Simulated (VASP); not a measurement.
# Si (Fd-3m) in VASP: a series of runs

Runs on Si. Level: LDA. Tasks: single point.

Everything below comes from runs of VASP 6.6.1. Logs are shortened: lines on timing, memory, paths and dates and some standing lists are left out, and cuts for length are marked.

## (1) The cell of the first run

Symmetry: Fd-3m, No. 227, cubic system. Conventional cell: a = 5.402 Å, b = 5.402 Å, c = 5.402 Å, α = 90.00°, β = 90.00°, γ = 90.00°. Si (site symmetry -43m) has 4 Si at 2.34 Å within 3.1 Å.

## (2) Single point, LDA (19.70 Å³/atom)

INCAR

```
SYSTEM = Si
  ALGO = Normal
  EDIFF = 1E-6
  ENCUT = 500
  GGA_COMPAT = .FALSE.
  ISIF = 2
  ISMEAR = 0
  LASPH = .TRUE.
  LCHARG = .TRUE.
  LELF = .TRUE.
  LREAL = .FALSE.
  LVHAR = .TRUE.
  LWAVE = .FALSE.
  NBANDS = 11
  NELM = 120
  PREC = Accurate
  SIGMA = 0.05
```

KPOINTS

```
k-points
0
G
  14 14 14
  0 0 0
```

POSCAR

```
Si
1.0
    0.0000000000      2.7009611371      2.7009611371
    2.7009611371      0.0000000000      2.7009611371
    2.7009611371      2.7009611371      0.0000000000
Si
2
Direct
    0.5000000000      0.5000000000      0.5000000000
    0.7500000000      0.7500000000      0.7500000000
```

Potentials or basis: VASP PAW LDA potentials, release 64 (Si).

On the command line:

```sh
$ cat potpaw_LDA.64/Si/POTCAR > POTCAR
$ mpirun -np 1 vasp_std > vasp.out
```

OUTCAR:

```text
SYSTEM = Si
   EDIFF = 1E-6
   ENCUT = 500
   ISIF = 2
   ISMEAR = 0
   LASPH = .TRUE.
   LREAL = .FALSE.
   NELM = 120
   PREC = Accurate

 ion  position               nearest neighbor table
   1  0.500  0.500  0.500-   2 2.34   2 2.34   2 2.34   2 2.34
   2  0.750  0.750  0.750-   1 2.34   1 2.34   1 2.34   1 2.34

  LATTYP: Found a face centered cubic cell.
 ALAT       =     5.4019222742

  Lattice vectors:

 A1 = (   0.0000000000,   2.7009611371,   2.7009611371)
 A2 = (   2.7009611371,   0.0000000000,   2.7009611371)
 A3 = (   2.7009611371,   2.7009611371,   0.0000000000)

Analysis of symmetry for initial positions (statically):
=====================================================================
 Subroutine PRICEL returns:
 Original cell was already a primitive cell.

 Routine SETGRP: Setting up the symmetry group for a
 face centered cubic supercell.

 Subroutine GETGRP returns: Found 48 space group operations
 (whereof 24 operations were pure point group operations)
 out of a pool of 48 trial point group operations.

The static configuration has the point symmetry T_d .
 The point group associated with its full space group is O_h .

Analysis of symmetry for dynamics (positions and initial velocities):
=====================================================================
 Subroutine PRICEL returns:
 Original cell was already a primitive cell.

 Routine SETGRP: Setting up the symmetry group for a
 face centered cubic supercell.

 Subroutine GETGRP returns: Found 48 space group operations
 (whereof 24 operations were pure point group operations)
 out of a pool of 48 trial point group operations.

The dynamic configuration has the point symmetry T_d .
 The point group associated with its full space group is O_h .

 Subroutine INISYM returns: Found 48 space group operations
 (whereof 24 operations are pure point group operations),
 and found     1 'primitive' translations

----------------------------------------------------------------------------------------

                                     Primitive cell

  volume of cell :      39.4081

  direct lattice vectors                    reciprocal lattice vectors
     0.000000000  2.700961137  2.700961137    -0.185119287  0.185119287  0.185119287
     2.700961137  0.000000000  2.700961137     0.185119287 -0.185119287  0.185119287
     2.700961137  2.700961137  0.000000000     0.185119287  0.185119287 -0.185119287

  length of vectors
     3.819735872  3.819735872  3.819735872     0.320636011  0.320636011  0.320636011

  position of ions in fractional coordinates (direct lattice)
     0.500000000  0.500000000  0.500000000
     0.750000000  0.750000000  0.750000000

  ion indices of the primitive-cell ions
   primitive index   ion index
                 1           1
                 2           2

----------------------------------------------------------------------------------------

 KPOINTS: k-points

Automatic generation of k-mesh.
 Grid dimensions read from file:
 generate k-points for:   14   14   14

 Generating k-lattice:

  Cartesian coordinates                     Fractional coordinates (reciprocal lattice)
    -0.013222806  0.013222806  0.013222806     0.071428571  0.000000000  0.000000000
     0.013222806 -0.013222806  0.013222806     0.000000000  0.071428571  0.000000000
     0.013222806  0.013222806 -0.013222806     0.000000000  0.000000000  0.071428571

  Length of vectors
     0.022902572  0.022902572  0.022902572

  Shift w.r.t. Gamma in fractional coordinates (k-lattice)
     0.000000000  0.000000000  0.000000000

 Subroutine IBZKPT returns following result:
 ===========================================

 Found    104 irreducible k-points:

 Following reciprocal coordinates:
            Coordinates               Weight
  0.000000  0.000000  0.000000      1.000000
  0.071429  0.000000  0.000000      8.000000
  0.142857  0.000000  0.000000      8.000000
  0.214286  0.000000  0.000000      8.000000
  0.285714  0.000000  0.000000      8.000000
  0.357143  0.000000  0.000000      8.000000
[... 16 lines left out ...]
  0.214286  0.142857  0.000000     24.000000
  0.285714  0.142857  0.000000     24.000000
 [... further k-points ...]
   k-points           NKPTS =    104   k-points in BZ     NKDIM =    104   number of bands    NBANDS=     11
   number of dos      NEDOS =    301   number of ions     NIONS =      2
   total plane-waves  NPLWV =  21952
   dimension x,y,z NGX =    28 NGY =   28 NGZ =   28
   dimension x,y,z NGXF=    56 NGYF=   56 NGZF=   56
   ions per type =               2
   NGX,Y,Z   is equivalent  to a cutoff of  12.19, 12.19, 12.19 a.u.
   NGXF,Y,Z  is equivalent  to a cutoff of  24.37, 24.37, 24.37 a.u.
 SYSTEM =  Si
   PREC   = accura    normal or accurate (medium, high low for compatibility)
   ISTART =      0    job   : 0-new  1-cont  2-samecut
   ICHARG =      2    charge: 1-file 2-atom 10-const
   ISPIN  =      1    spin polarized calculation?
   LNONCOLLINEAR =      F non collinear calculations
   LSORBIT =      F    spin-orbit coupling
   LASPH  =      T    aspherical Exc in radial PAW
   ENCUT  =  500.0 eV  36.75 Ry    6.06 a.u.   6.96  6.96  6.96*2*pi/ulx,y,z
   NELM   =    120;   NELMIN=  2; NELMDL= -5     # of ELM steps
   EDIFF  = 0.1E-05   stopping-criterion for ELM
   LREAL  =      F    real-space projection
   EDIFFG = 0.1E-04   stopping-criterion for IOM
   NSW    =      0    number of steps for IOM
   IBRION =     -1    ionic relax: 0-MD 1-quasi-New 2-CG
   NFREE  =      0    steps in history (QN), initial steepest desc. (CG)
   ISIF   =      2    stress and relaxation
   ISYM   =      2    0-nonsym 1-usesym 2-fastsym
   POTIM  = 0.5000    time-step for ionic-motion
   TEBEG  =    0.0;   TEEND  =   0.0 temperature during run
   PSTRESS=    0.0 pullay stress
   NELECT =       8.0000    total number of electrons
   NUPDOWN=      -1.0000    fix difference up-down
   EMIN   =  10.00;   EMAX   =-10.00  energy-range for DOS
   EFERMI =   0.00;   METHOD = LEGACY
   ISMEAR =     0;   SIGMA  =   0.05  broadening in eV -4-tet -1-fermi 0-gaus
   EFERMI_NEDOS =   21; number of points for ismear=-14 and -15
   IALGO  =     38    algorithm
   IMIX   =      4    mixing-type and parameters
     AMIX     =   0.40;   BMIX     =  1.00
     AMIX_MAG =   1.60;   BMIX_MAG =  1.00
  volume/ion in A,a.u.               =      19.70       132.97
  Fermi-wavevector in a.u.,A,eV,Ry     =   0.962151  1.818201 12.595379  0.925734
  Thomas-Fermi vector in A             =   2.091585
   LORBIT       =      0    0 simple, 1 ext, 2 COOP (PROOUT), +10 PAW based schemes
   GGA     = CA    functional components
   LHFCALC =     F    Hartree Fock is set to
   AEXX    =    0.0000 exact exchange contribution
   IVDW    =     0    specifies the selected vdW correction
   LEPSILON=     F    determine dielectric tensor
   LRPA    =     F    only Hartree local field effects (RPA)
 non-spin polarized calculation
 Gauss-broadening in eV      SIGMA  =   0.05
  energy-cutoff  :      500.00
  volume of cell :       39.41
 maximum number of plane-waves:      1013
   NGX = 13   NGY = 13   NGZ = 13

 number of electron       8.0000001 magnetization

 Free energy of the ion-electron system (eV)
  ---------------------------------------------------
  ext. energy  EPLUGINS =         0.00000000
  ---------------------------------------------------
  free energy    TOTEN  =       -11.91983918 eV

  energy without entropy =      -11.91983918  energy(sigma->0) =      -11.91983918

 E-fermi :   6.1368     XC(G=0):  -9.6658

 val. band max:        5.9332307015   @ k =   0.0000   0.0000   0.0000
 cond. band min:       6.3749687194   @ k =   0.4286   0.4286   0.0000
 fundamental gap:      0.4417380179
 Fermi energy:         6.1368251663

 k-point     1 :       0.0000    0.0000    0.0000
  band No.  band energies     occupation
      1      -6.1334      2.00000
      2       5.9332      2.00000
      3       5.9332      2.00000
      4       5.9332      2.00000
      5       8.4643      0.00000
      6       8.4643      0.00000
      7       8.4643      0.00000
      8       9.3257      0.00000
      9      13.6694      0.00000
     10      13.6694      0.00000
     11      13.6790      0.00000

 k-point     2 :       0.0714    0.0000    0.0000
  band No.  band energies     occupation
      1      -6.0656      2.00000
      2       5.2592      2.00000
      3       5.8226      2.00000
      4       5.8226      2.00000
      5       8.5247      0.00000
      6       8.6264      0.00000
      7       8.6264      0.00000
      8       9.8138      0.00000
      9      13.4473      0.00000
     10      13.4473      0.00000
     11      13.9774      0.00000

 k-point     3 :       0.1429    0.0000    0.0000
  band No.  band energies     occupation
      1      -5.8635      2.00000
      2       3.9794      2.00000
      3       5.5699      2.00000
      4       5.5699      2.00000
      5       8.3386      0.00000
      6       8.9929      0.00000
      7       8.9929      0.00000
      8      10.9684      0.00000
      9      13.0771      0.00000
     10      13.0771      0.00000
     11      14.6692      0.00000

 k-point     4 :       0.2143    0.0000    0.0000
  band No.  band energies     occupation
      1      -5.5324      2.00000
      2       2.6214      2.00000
      3       5.2916      2.00000
      4       5.2916      2.00000
      5       8.0554      0.00000
      6       9.3231      0.00000
      7       9.3231      0.00000
      8      12.2297      0.00000
      9      12.9724      0.00000
     10      12.9724      0.00000
     11      14.8866      0.00000

 k-point     5 :       0.2857    0.0000    0.0000
  band No.  band energies     occupation
      1      -5.0846      2.00000
      2       1.3270      2.00000
      3       5.0500      2.00000
      4       5.0500      2.00000
      5       7.7911      0.00000
      6       9.4340      0.00000
      7       9.4340      0.00000
      8      13.3433      0.00000
      9      13.3674      0.00000
     10      13.3674      0.00000
     11      14.6901      0.00000
[... 211 lines left out ...]
 k-point    21 :      -0.0714    0.0714    0.0000
  band No.  band energies     occupation
      1      -5.9529      2.00000
      2       4.6468      2.00000
      3       5.2495      2.00000
      4       5.8497      2.00000
      5       8.6489      0.00000
      6       8.7678      0.00000
      7       8.8087      0.00000
      8      10.4709      0.00000
      9      12.9032      0.00000
     10      13.5024      0.00000
     11      14.4262      0.00000

 k-point    22 :       0.1429    0.1429    0.0000
  band No.  band energies     occupation
      1      -5.7723      2.00000
      2       4.3036      2.00000
      3       4.9400      2.00000
      4       4.9400      2.00000
      5       7.7444      0.00000
      6       9.8911      0.00000
      7       9.8911      0.00000
      8      10.3535      0.00000
      9      12.3759      0.00000
     10      14.0680      0.00000
     11      15.0963      0.00000

 k-point    23 :       0.2143    0.1429    0.0000
  band No.  band energies     occupation
      1      -5.5269      2.00000
      2       3.3393      2.00000
      3       4.6285      2.00000
      4       4.6891      2.00000
      5       7.7196      0.00000
      6       9.8880      0.00000
      7      10.3975      0.00000
      8      10.4730      0.00000
      9      12.9325      0.00000
     10      14.1786      0.00000
     11      15.7972      0.00000

 k-point    24 :       0.2857    0.1429    0.0000
  band No.  band energies     occupation
      1      -5.1561      2.00000
      2       2.1465      2.00000
      3       4.3508      2.00000
      4       4.3915      2.00000
      5       7.9373      0.00000
      6       9.8384      0.00000
      7      10.4084      0.00000
      8      10.6730      0.00000
      9      14.1190      0.00000
     10      14.4423      0.00000
     11      16.0217      0.00000

 [... further k-points ...]

------------------------ aborting loop because EDIFF is reached ----------------------------------------

  FORCE on cell =-STRESS in cart. coord.  units (eV):
  Direction    XX          YY          ZZ          XY          YZ          ZX
  --------------------------------------------------------------------------------------
  -------------------------------------------------------------------------------------
  Total        0.0118112      0.0118112      0.0118112      0.0000000      0.0000000     -0.0000000
  in kB        0.4801963      0.4801963      0.4801963      0.0000000      0.0000000     -0.0000000
  external PRESSURE =       0.4801963 kB  Pullay stress =       0.0000000 kB

 VOLUME and BASIS-vectors are now :
 -----------------------------------------------------------------------------
  energy-cutoff  :      500.00
  volume of cell :       39.41
      direct lattice vectors                 reciprocal lattice vectors
     0.000000000  2.700961137  2.700961137    -0.185119287  0.185119287  0.185119287
     2.700961137  0.000000000  2.700961137     0.185119287 -0.185119287  0.185119287
     2.700961137  2.700961137  0.000000000     0.185119287  0.185119287 -0.185119287

 POSITION                                       TOTAL-FORCE (eV/Angst)
 -----------------------------------------------------------------------------------
      2.70096      2.70096      2.70096         0.000000      0.000000      0.000000
      4.05144      4.05144      4.05144        -0.000000     -0.000000     -0.000000
 -----------------------------------------------------------------------------------
    total drift:                                0.000000      0.000000     -0.000000

  FREE ENERGIE OF THE ION-ELECTRON SYSTEM (eV)
  ---------------------------------------------------
  free  energy   TOTEN  =       -11.9198391784 eV

  energy  without entropy=      -11.9198391784  energy(sigma->0) =      -11.91983918
```

It took 31 s on 1 thread of Intel Xeon 8481C, shared host; peak memory 0.15 GiB.

Results:

* Free energy: -11.9198 eV
* Pressure: 0.0 GPa
* Band gap on the k mesh: 0.44 eV (least direct gap 2.53 eV)

A k mesh can miss the band edges.

## (3) Single point, LDA (19.82 Å³/atom)

This run uses another cell than the first one, of 19.82 Å³/atom.

INCAR

```
ALGO = Normal ; EDIFF = 1E-6
ENCUT = 500 ; GGA = CA
GGA_COMPAT = F ; ISIF = 2
ISMEAR = 0 ; LASPH = T
LCHARG = T ; LELF = T
LREAL = F ; LVHAR = T
LWAVE = F ; NBANDS = 11
NELM = 120 ; PREC = Accurate
SIGMA = 0.05
```

KPOINTS

```
k-points
0
Gamma
  14 14 14
```

POSCAR

```
Si
1.0
    0.0000000000      2.7062054475      2.7062054475
    2.7062054475      0.0000000000      2.7062054475
    2.7062054475      2.7062054475      0.0000000000
Si
2
Direct
    0.5000000000      0.5000000000      0.5000000000
    0.7500000000      0.7500000000      0.7500000000
```

Potentials or basis: VASP PAW LDA potentials, release 64 (Si).

On the command line:

```sh
$ cat potpaw_LDA.64/Si/POTCAR > POTCAR
$ mpirun -np 1 vasp_std > vasp.out
```

Wall time 30 s (1 thread of Intel Xeon (Emerald Rapids), shared host); peak memory 0.15 GiB.

It converged, with:

- Free energy: -11.9195 eV
- Pressure: -0.5 GPa
- Band gap on the k mesh: 0.45 eV (least direct gap 2.53 eV)

Levels at points of the mesh, in eV from the valence-band top:
| k point | band 1 | band 2 | band 3 | band 4 | band 5 | band 6 | band 7 | band 8 |
| --- | --- | --- | --- | --- | --- | --- | --- | --- |
| (0.00, 0.00, 0.00) | -12.03 | 0.00 | 0.00 | 0.00 | 2.53 | 2.53 | 2.53 | 3.33 |
| (0.50, 0.00, 0.00) | -9.66 | -7.04 | -1.20 | -1.20 | 1.47 | 3.29 | 3.29 | 7.53 |
| (0.50, 0.50, 0.00) | -7.85 | -7.85 | -2.88 | -2.88 | 0.59 | 0.59 | 10.06 | 10.06 |

A k mesh can miss the band edges.
